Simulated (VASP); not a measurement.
## Br: single point with PBE

Crystal: Br.

```
Br
1.0
     1.89757   -1.09556    3.10409
     0.00000    2.19113    3.10409
    -1.89757   -1.09556    3.10409
Br
2
Direct
  0.25000 0.25000 0.25000
  0.75000 0.75000 0.75000
```

- Program: VASP 6.6.1
- Task: single point
- Functional: PBE
- Potentials or basis: VASP PAW PBE potentials, release 64 (Br)
- Cutoff: 400 eV
- k mesh: 12 × 12 × 12
- Occupations: fermi-dirac, width 0.05 eV
- Spin: no spin polarisation
- Dipole correction: no
- k mesh for the DOS: 18 × 18 × 18
- Occupations for the DOS: tetrahedron
- Further INCAR settings: ALGO = Normal; EDIFF = 1e-06; NBANDS = 14

```
Valence electrons inside the program's atomic spheres : Br 4.86
```

Levels at points of the mesh, in eV from the Fermi level:
```tsv
k point	band 3	band 4	band 5	band 6	band 7	band 8	band 9	band 10	band 11	band 12
(0.00, 0.00, 0.00)	-5.36	-5.34	-5.34	-0.33	-0.33	-0.32	5.34	5.36	5.36	7.30
(0.50, 0.00, 0.00)	-4.04	-4.04	-4.03	-4.03	-3.81	-3.81	8.83	8.83	11.12	11.12
(0.50, 0.50, 0.00)	-9.10	-7.11	-7.10	1.11	1.11	2.25	2.41	9.56	11.48	12.70
(0.50, 0.50, 0.50)	-4.02	-4.02	-4.02	-4.02	-3.80	-3.80	8.82	8.82	11.12	11.12
```

Run time: 100 s on 1 thread of Intel Xeon 8481C (shared host), peak memory 0.28 GiB.
